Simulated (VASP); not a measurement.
# AcSe in VASP: notebook

AcSe is run at these levels: r2SCAN, PBE; tasks: single point.

Everything below comes from runs of VASP 6.6.1. Logs are shortened: lines on timing, memory, paths and dates and some standing lists are left out, and cuts for length are marked.

### Step 1. The cell of the first run

It takes space group Pm-3m (No. 221, cubic). Conventional cell: a = 3.849 Å, b = 3.849 Å, c = 3.849 Å, α = 90.00°, β = 90.00°, γ = 90.00°. Within 4.4 Å of Ac (site symmetry m-3m) lie 8 Se at 3.33 Å and 6 Ac at 3.85 Å. Se (site symmetry m-3m) has 8 Ac at 3.33 Å and 6 Se at 3.85 Å within 4.4 Å.

### Step 2. Single point, r2SCAN

Input file POSCAR:

```
AcSe
1.0
    3.8489489138      0.0000000000      0.0000000000
    0.0000000000      3.8489489138      0.0000000000
    0.0000000000      0.0000000000      3.8489489138
Ac Se
1 1
Direct
    0.0000000000      0.0000000000      0.0000000000
    0.5000000000      0.5000000000      0.5000000000
```

Input file INCAR.step1:

```
  ALGO = Normal
  EDIFF = 1E-4
  ENCUT = 520
  GGA = PE
  ISMEAR = 0
  LASPH = True
  LCHARG = False
  LREAL = False
  LWAVE = True
  NBANDS = 16
  NELM = 100
  PREC = Accurate
  SIGMA = 0.05
```

Input file INCAR.step2:

```
  ALGO = Normal
  EDIFF = 1E-7
  ENCUT = 520
  ISIF = 2
  ISMEAR = 0
  ISTART = 1
  LASPH = True
  LCHARG = False
  LMIXTAU = True
  LREAL = False
  LWAVE = False
  METAGGA = R2SCAN
  NBANDS = 16
  NELM = 100
  PREC = Accurate
  SIGMA = 0.05
```

Input file KPOINTS:

```
k-points
0
Gamma
  10 10 10
```

Potentials or basis: VASP PAW PBE potentials, release 64 (Ac, Se).

On the command line:

```console
> cat potpaw_PBE.64/Ac/POTCAR potpaw_PBE.64/Se/POTCAR > POTCAR
> cp INCAR.step1 INCAR
> mpirun -np 1 vasp_std > vasp.out
> cp INCAR.step2 INCAR
> mpirun -np 1 vasp_std > vasp.out
```

OUTCAR:

```text
EDIFF = 1E-7
   ENCUT = 520
   ISIF = 2
   ISMEAR = 0
   ISTART = 1
   LASPH = True
   LREAL = False
   METAGGA = R2SCAN
   NELM = 100
   PREC = Accurate

 ion  position               nearest neighbor table
   1  0.000  0.000  0.000-
   2  0.500  0.500  0.500-

  LATTYP: Found a simple cubic cell.
 ALAT       =     3.8489489138

  Lattice vectors:

 A1 = (   3.8489489138,   0.0000000000,   0.0000000000)
 A2 = (   0.0000000000,   3.8489489138,   0.0000000000)
 A3 = (   0.0000000000,   0.0000000000,   3.8489489138)

Analysis of symmetry for initial positions (statically):
=====================================================================
 Subroutine PRICEL returns:
 Original cell was already a primitive cell.

 Routine SETGRP: Setting up the symmetry group for a
 simple cubic supercell.

 Subroutine GETGRP returns: Found 48 space group operations
 (whereof 48 operations were pure point group operations)
 out of a pool of 48 trial point group operations.

The static configuration has the point symmetry O_h .

Analysis of symmetry for dynamics (positions and initial velocities):
=====================================================================
 Subroutine PRICEL returns:
 Original cell was already a primitive cell.

 Routine SETGRP: Setting up the symmetry group for a
 simple cubic supercell.

 Subroutine GETGRP returns: Found 48 space group operations
 (whereof 48 operations were pure point group operations)
 out of a pool of 48 trial point group operations.

The dynamic configuration has the point symmetry O_h .

 Subroutine INISYM returns: Found 48 space group operations
 (whereof 48 operations are pure point group operations),
 and found     1 'primitive' translations

----------------------------------------------------------------------------------------

                                     Primitive cell

  volume of cell :      57.0199

  direct lattice vectors                    reciprocal lattice vectors
     3.848948914  0.000000000  0.000000000     0.259811191  0.000000000  0.000000000
     0.000000000  3.848948914  0.000000000     0.000000000  0.259811191  0.000000000
     0.000000000  0.000000000  3.848948914     0.000000000  0.000000000  0.259811191

  length of vectors
     3.848948914  3.848948914  3.848948914     0.259811191  0.259811191  0.259811191

  position of ions in fractional coordinates (direct lattice)
     0.000000000  0.000000000  0.000000000
     0.500000000  0.500000000  0.500000000

  ion indices of the primitive-cell ions
   primitive index   ion index
                 1           1
                 2           2

----------------------------------------------------------------------------------------

 KPOINTS: k-points

Automatic generation of k-mesh.
 Grid dimensions read from file:
 generate k-points for:   10   10   10

 Generating k-lattice:

  Cartesian coordinates                     Fractional coordinates (reciprocal lattice)
     0.025981119  0.000000000  0.000000000     0.100000000  0.000000000  0.000000000
     0.000000000  0.025981119  0.000000000     0.000000000  0.100000000  0.000000000
     0.000000000  0.000000000  0.025981119     0.000000000  0.000000000  0.100000000

  Length of vectors
     0.025981119  0.025981119  0.025981119

  Shift w.r.t. Gamma in fractional coordinates (k-lattice)
     0.000000000  0.000000000  0.000000000

 Subroutine IBZKPT returns following result:
 ===========================================

 Found     56 irreducible k-points:

 Following reciprocal coordinates:
            Coordinates               Weight
  0.000000  0.000000  0.000000      1.000000
  0.100000  0.000000  0.000000      6.000000
  0.200000  0.000000  0.000000      6.000000
  0.300000  0.000000  0.000000      6.000000
  0.400000  0.000000  0.000000      6.000000
  0.500000  0.000000  0.000000      3.000000
[... 16 lines left out ...]
  0.200000  0.100000  0.100000     24.000000
  0.300000  0.100000  0.100000     24.000000
 [... further k-points ...]
   k-points           NKPTS =     56   k-points in BZ     NKDIM =     56   number of bands    NBANDS=     16
   number of dos      NEDOS =    301   number of ions     NIONS =      2
   total plane-waves  NPLWV =  27000
   dimension x,y,z NGX =    30 NGY =   30 NGZ =   30
   dimension x,y,z NGXF=    60 NGYF=   60 NGZF=   60
   ions per type =               1   1
   NGX,Y,Z   is equivalent  to a cutoff of  12.96, 12.96, 12.96 a.u.
   NGXF,Y,Z  is equivalent  to a cutoff of  25.92, 25.92, 25.92 a.u.
 SYSTEM =  unknown system
   PREC   = accura    normal or accurate (medium, high low for compatibility)
   ISTART =      1    job   : 0-new  1-cont  2-samecut
   ICHARG =      0    charge: 1-file 2-atom 10-const
   ISPIN  =      1    spin polarized calculation?
   LNONCOLLINEAR =      F non collinear calculations
   LSORBIT =      F    spin-orbit coupling
   LASPH  =      T    aspherical Exc in radial PAW
   ENCUT  =  520.0 eV  38.22 Ry    6.18 a.u.   7.16  7.16  7.16*2*pi/ulx,y,z
   NELM   =    100;   NELMIN=  2; NELMDL=  0     # of ELM steps
   EDIFF  = 0.1E-06   stopping-criterion for ELM
   LREAL  =      F    real-space projection
   EDIFFG = 0.1E-05   stopping-criterion for IOM
   NSW    =      0    number of steps for IOM
   IBRION =     -1    ionic relax: 0-MD 1-quasi-New 2-CG
   NFREE  =      0    steps in history (QN), initial steepest desc. (CG)
   ISIF   =      2    stress and relaxation
   ISYM   =      2    0-nonsym 1-usesym 2-fastsym
   POTIM  = 0.5000    time-step for ionic-motion
   TEBEG  =    0.0;   TEEND  =   0.0 temperature during run
   PSTRESS=    0.0 pullay stress
   NELECT =      17.0000    total number of electrons
   NUPDOWN=      -1.0000    fix difference up-down
   EMIN   =  10.00;   EMAX   =-10.00  energy-range for DOS
[... 5 lines left out ...]
     AMIX     =   0.40;   BMIX     =  1.00
     AMIX_MAG =   1.60;   BMIX_MAG =  1.00
  volume/ion in A,a.u.               =      28.51       192.39
  Fermi-wavevector in a.u.,A,eV,Ry     =   1.093660  2.066718 16.273822  1.196092
  Thomas-Fermi vector in A             =   2.229950
   LORBIT       =      0    0 simple, 1 ext, 2 COOP (PROOUT), +10 PAW based schemes
   METAGGA = R2SCAN    functional components
   LHFCALC =     F    Hartree Fock is set to
   AEXX    =    0.0000 exact exchange contribution
   IVDW    =     0    specifies the selected vdW correction
   LEPSILON=     F    determine dielectric tensor
   LRPA    =     F    only Hartree local field effects (RPA)
 non-spin polarized calculation
 Gauss-broadening in eV      SIGMA  =   0.05
  energy-cutoff  :      520.00
  volume of cell :       57.02
 maximum number of plane-waves:      1568
 NGX is ok and might be reduce to    30
   NGX = 15   NGY = 15   NGZ = 15

 number of electron      17.0000002 magnetization

 Free energy of the ion-electron system (eV)
  ---------------------------------------------------
  ext. energy  EPLUGINS =         0.00000000
  ---------------------------------------------------
  free energy    TOTEN  =       -86.68886233 eV

  energy without entropy =      -86.68671282  energy(sigma->0) =      -86.68778758

 E-fermi :   7.9320     XC(G=0): -10.7710

 val. band max:        7.9190006673   @ k =   0.3000   0.3000   0.0000
 cond. band min:       7.9632403513   @ k =   0.3000   0.2000   0.1000
 fundamental gap:      0.0442396840
 Fermi energy:         7.9320028504

 k-point     1 :       0.0000    0.0000    0.0000
  band No.  band energies     occupation
      1     -29.2410      2.00000
      2      -8.2485      2.00000
      3      -8.2485      2.00000
      4      -8.2485      2.00000
      5      -6.9908      2.00000
      6       5.1309      2.00000
[... 8 lines left out ...]
     15      12.4080      0.00000
     16      12.4080      0.00000

 k-point     2 :       0.1000    0.0000    0.0000
  band No.  band energies     occupation
      1     -29.2356      2.00000
      2      -8.4999      2.00000
      3      -8.2357      2.00000
      4      -8.2357      2.00000
      5      -6.7614      2.00000
      6       4.5009      2.00000
[... 8 lines left out ...]
     15      12.4273      0.00000
     16      12.8714      0.00000

 k-point     3 :       0.2000    0.0000    0.0000
  band No.  band energies     occupation
      1     -29.2215      2.00000
      2      -8.9682      2.00000
      3      -8.2018      2.00000
      4      -8.2018      2.00000
      5      -6.3388      2.00000
      6       3.4390      2.00000
[... 8 lines left out ...]
     15      12.4788      0.00000
     16      13.3167      0.00000

 k-point     4 :       0.3000    0.0000    0.0000
  band No.  band energies     occupation
      1     -29.2040      2.00000
      2      -9.4019      2.00000
      3      -8.1594      2.00000
      4      -8.1594      2.00000
      5      -5.9355      2.00000
      6       2.4778      2.00000
[... 8 lines left out ...]
     15      12.5447      0.00000
     16      13.3089      0.00000

 k-point     5 :       0.4000    0.0000    0.0000
  band No.  band energies     occupation
      1     -29.1897      2.00000
      2      -9.6967      2.00000
      3      -8.1246      2.00000
      4      -8.1246      2.00000
      5      -5.6412      2.00000
      6       1.8150      2.00000
[... 8 lines left out ...]
     15      12.5999      0.00000
     16      13.1990      0.00000

 k-point     6 :       0.5000    0.0000    0.0000
  band No.  band energies     occupation
      1     -29.1843      2.00000
      2      -9.8005      2.00000
      3      -8.1111      2.00000
      4      -8.1111      2.00000
      5      -5.5310      2.00000
      6       1.5768      2.00000
[... 8 lines left out ...]
     15      12.6216      0.00000
     16      13.3105      0.00000
[... 267 lines left out ...]
 k-point    21 :       0.5000    0.5000    0.0000
  band No.  band energies     occupation
      1     -29.1303      2.00000
      2      -9.1626      2.00000
      3      -9.1626      2.00000
      4      -8.0093      2.00000
      5      -6.4031      2.00000
      6       3.6592      2.00000
[... 8 lines left out ...]
     15      13.0906      0.00000
     16      13.0906      0.00000

 k-point    22 :       0.1000    0.1000    0.1000
  band No.  band energies     occupation
      1     -29.2249      2.00000
      2      -8.6413      2.00000
      3      -8.3318      2.00000
      4      -8.3318      2.00000
      5      -6.4474      2.00000
      6       4.1315      2.00000
[... 8 lines left out ...]
     15      12.9101      0.00000
     16      12.9804      0.00000

 k-point    23 :       0.2000    0.1000    0.1000
  band No.  band energies     occupation
      1     -29.2110      2.00000
      2      -8.9479      2.00000
      3      -8.3676      2.00000
      4      -8.2959      2.00000
      5      -6.1688      2.00000
      6       3.4270      2.00000
[... 8 lines left out ...]
     15      12.6724      0.00000
     16      13.1194      0.00000

 k-point    24 :       0.3000    0.1000    0.1000
  band No.  band energies     occupation
      1     -29.1936      2.00000
      2      -9.3297      2.00000
      3      -8.3110      2.00000
      4      -8.2509      2.00000
      5      -5.9057      2.00000
      6       2.6508      2.00000
[... 8 lines left out ...]
     15      12.1981      0.00000
     16      13.1268      0.00000

 [... further k-points ...]
[... 5 lines left out ...]
  --------------------------------------------------------------------------------------
  -------------------------------------------------------------------------------------
  Total       -0.0078045     -0.0078045     -0.0078045      0.0000000      0.0000000      0.0000000
  in kB       -0.2192950     -0.2192950     -0.2192950      0.0000000      0.0000000      0.0000000
  external PRESSURE =      -0.2192950 kB  Pullay stress =       0.0000000 kB

 VOLUME and BASIS-vectors are now :
 -----------------------------------------------------------------------------
  energy-cutoff  :      520.00
  volume of cell :       57.02
      direct lattice vectors                 reciprocal lattice vectors
     3.848948914  0.000000000  0.000000000     0.259811191  0.000000000  0.000000000
     0.000000000  3.848948914  0.000000000     0.000000000  0.259811191  0.000000000
     0.000000000  0.000000000  3.848948914     0.000000000  0.000000000  0.259811191

 POSITION                                       TOTAL-FORCE (eV/Angst)
 -----------------------------------------------------------------------------------
      0.00000      0.00000      0.00000         0.000000      0.000000      0.000000
      1.92447      1.92447      1.92447         0.000000      0.000000      0.000000
 -----------------------------------------------------------------------------------
    total drift:                                0.000000     -0.000000     -0.000000

  FREE ENERGIE OF THE ION-ELECTRON SYSTEM (eV)
  ---------------------------------------------------
  free  energy   TOTEN  =       -86.6888623347 eV

  energy  without entropy=      -86.6867128239  energy(sigma->0) =      -86.68778758
```

Wall time 2.3 min (1 thread of AMD EPYC 9R45 (Zen 5), shared host); peak memory 0.19 GiB.

What came out:

* Free energy: -86.6889 eV
* Pressure: 0.0 GPa
* Band gap on the k mesh: zero (an odd number of electrons rules out a gap without spin polarisation)

Caveat: the PAW data sets were made with another functional, which shifts forces and pressure a little; spin-orbit coupling is left out, which moves the levels of the heavy elements; an odd number of electrons without spin polarisation forces a metal; a magnetic or distorted state may lie lower.

(Continued in part 2 of 3.)

The gap in the log of VASP goes by the Fermi energy; the results here count the filled bands.